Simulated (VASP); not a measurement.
Write the native input for VASP 6.6.1 that does the following.

```
Task                   : single point
Functional             : r2SCAN
Potentials or basis    : VASP PAW PBE potentials, release 64 (Al, O, N)
Cutoff                 : 580 eV
k mesh                 : 1 × 1 × 1, shifted
Occupations            : fermi-dirac, width 0.01 eV
Spin                   : collinear spin, ferromagnetic start
Fixed moment           : 1 μB
Dipole correction      : no
Further INCAR settings : LREAL = Auto; ALGO = Normal; EDIFF = 1e-06; NBANDS = 126
```

The system is Al16NO23 (a cell with a defect).

```
CELL_PARAMETERS angstrom
2.40394 1.38792 4.37421
-4.80788 2.77583 8.74841
0.00000 -5.55167 8.74841
ATOMIC_POSITIONS crystal
Al 0.64895 0.32405 0.32253
Al 0.86020 0.42197 0.42288
Al 0.15077 0.07356 0.07371
Al 0.35457 0.17487 0.17636
Al 0.65547 0.32126 0.82779
Al 0.85644 0.42790 0.92539
Al 0.15066 0.07276 0.57487
Al 0.35666 0.17610 0.67454
Al 0.64661 0.82195 0.32526
Al 0.85028 0.92859 0.42418
Al 0.14937 0.57398 0.07425
Al 0.35316 0.67630 0.17516
Al 0.64576 0.82544 0.82453
Al 0.85385 0.92572 0.92650
Al 0.15184 0.57857 0.56807
Al 0.34258 0.67434 0.68220
O 0.44559 0.02675 0.37544
O 0.94570 0.12534 0.27666
O 0.05989 0.37402 0.22142
O 0.75402 0.22152 0.02770
O 0.25751 0.27489 0.47079
O 0.55891 0.47182 0.12446
O 0.44657 0.02852 0.87445
O 0.95062 0.12312 0.77924
O 0.07151 0.37570 0.72090
O 0.75559 0.21937 0.52659
O 0.25308 0.27771 0.97299
O 0.44393 0.52759 0.37196
O 0.94417 0.62434 0.27699
O 0.05575 0.87470 0.22233
O 0.75118 0.72235 0.02792
O 0.24377 0.78113 0.47037
O 0.55730 0.97152 0.12535
O 0.44650 0.52797 0.87767
O 0.93872 0.62779 0.77925
O 0.05655 0.87513 0.72274
O 0.74586 0.71787 0.52919
O 0.24997 0.77860 0.97286
O 0.55824 0.97051 0.62490
N 0.56715 0.46836 0.62452
```

The input as run:

POSCAR

```
Al16NO23
1.0
    2.4039417622      1.3879164235      4.3742070937
   -4.8078835245      2.7758328471      8.7484141875
    0.0000000000     -5.5516656942      8.7484141875
Al O N
16 23 1
Direct
    0.6489517781      0.3240533156      0.3225349886
    0.8602018178      0.4219659725      0.4228776735
    0.1507740673      0.0735588509      0.0737117795
    0.3545682798      0.1748710212      0.1763622027
    0.6554654647      0.3212577021      0.8277911146
    0.8564420926      0.4278997439      0.9253923109
    0.1506550212      0.0727619049      0.5748665529
    0.3566644576      0.1760950040      0.6745362913
    0.6466139377      0.8219528585      0.3252575634
    0.8502757422      0.9285900404      0.4241812940
    0.1493659793      0.5739788052      0.0742540652
    0.3531601124      0.6763022522      0.1751591735
    0.6457611260      0.8254353076      0.8245271210
    0.8538532895      0.9257211241      0.9265037126
    0.1518370120      0.5785718061      0.5680680266
    0.3425809024      0.6743429874      0.6821979016
    0.4455872175      0.0267486303      0.3754397873
    0.9456951339      0.1253391249      0.2766615059
    0.0598935841      0.3740153959      0.2214214531
    0.7540167150      0.2215201226      0.0277006151
    0.2575054300      0.2748919077      0.4707862119
    0.5589091589      0.4718221165      0.1244588151
    0.4465676389      0.0285246914      0.8744504051
    0.9506242111      0.1231207858      0.7792429866
    0.0715097740      0.3757049673      0.7209048156
    0.7555918434      0.2193726055      0.5265882689
    0.2530788309      0.2777101236      0.9729925264
    0.4439313562      0.5275898280      0.3719556402
    0.9441724031      0.6243433659      0.2769905874
    0.0557455459      0.8747038111      0.2223308093
    0.7511801645      0.7223537846      0.0279185362
    0.2437686356      0.7811346400      0.4703689353
    0.5572968869      0.9715203244      0.1253539248
    0.4465017035      0.5279746472      0.8776744761
    0.9387150997      0.6277919108      0.7792470604
    0.0565503306      0.8751256278      0.7227447797
    0.7458588760      0.7178701938      0.5291866606
    0.2499714410      0.7785989593      0.9728555785
    0.5582414161      0.9705096721      0.6249032416
    0.5671458026      0.4683620842      0.6245211795
```

INCAR.step1

```
  PREC = Accurate
  ENCUT = 580
  ISMEAR = -1
  SIGMA = 0.01
  LREAL = Auto
  LASPH = T
  NELM = 200
  ISPIN = 2
  MAGMOM = 0 0 0 0 0 0 0 0 0 0 0 0 0 0 0 0 0 0 0 0 0 0 0 0.01 0.06 0.01 0.01 0 0.01 0 0 0.01 0 0 0 0 0.04 0 0 0.65
  NUPDOWN = 1.0
  NBANDS = 126
  GGA = PE
  ALGO = Normal
  EDIFF = 1E-5
  LWAVE = T
  LCHARG = F
  GGA_COMPAT = F
```

INCAR.step2

```
  PREC = Accurate
  ENCUT = 580
  EDIFF = 1E-6
  ISMEAR = -1
  SIGMA = 0.01
  LREAL = Auto
  LASPH = T
  NELM = 200
  ALGO = Normal
  ISIF = 2
  LWAVE = F
  LCHARG = F
  ISPIN = 2
  MAGMOM = 0 0 0 0 0 0 0 0 0 0 0 0 0 0 0 0 0 0 0 0 0 0 0 0.01 0.06 0.01 0.01 0 0.01 0 0 0.01 0 0 0 0 0.04 0 0 0.65
  LORBIT = 11
  NUPDOWN = 1.0
  METAGGA = R2SCAN
  LMIXTAU = T
  NBANDS = 126
  ISTART = 1
  GGA_COMPAT = F
```

KPOINTS

```
Automatic mesh
0
Gamma
  1 1 1
  0.25 0.25 0.25
```

Potentials or basis: VASP PAW PBE potentials, release 64 (Al, O, N).

Launch:

```console
$ cat potpaw_PBE.64/Al/POTCAR potpaw_PBE.64/O/POTCAR potpaw_PBE.64/N/POTCAR > POTCAR
$ cp INCAR.step1 INCAR
$ mpirun -np 1 vasp_std > vasp.out
$ cp INCAR.step2 INCAR
$ mpirun -np 1 vasp_std > vasp.out
```

Results of the run:

The pressure is -6.5 GPa. The largest force is 0.205 eV/Å, the net moment is 1.00 μB per cell and the site moments are Al -0.00, -0.01, +0.00 (each value once); O +0.00, -0.00, +0.01, +0.05, +0.04 (each value once); N +0.56 μB. The valence electrons inside the program's atomic spheres are Al 0.69, 0.71, 0.68 (each value once); O 5.21, 5.20, 5.18 (each value once); N 3.79.

Caveat: the k points lie up to 1.22 Å⁻¹ apart, too coarse for converged energies, forces and pressures; the PAW data sets were made with another functional, which shifts forces and pressure a little; the total moment is fixed, so each spin has its own Fermi level and the state may be an excited one.

Wall time 33 min on 1 thread of Oxide Virtual Turin-like Processor, with other jobs on the host, peak memory 0.99 GiB.
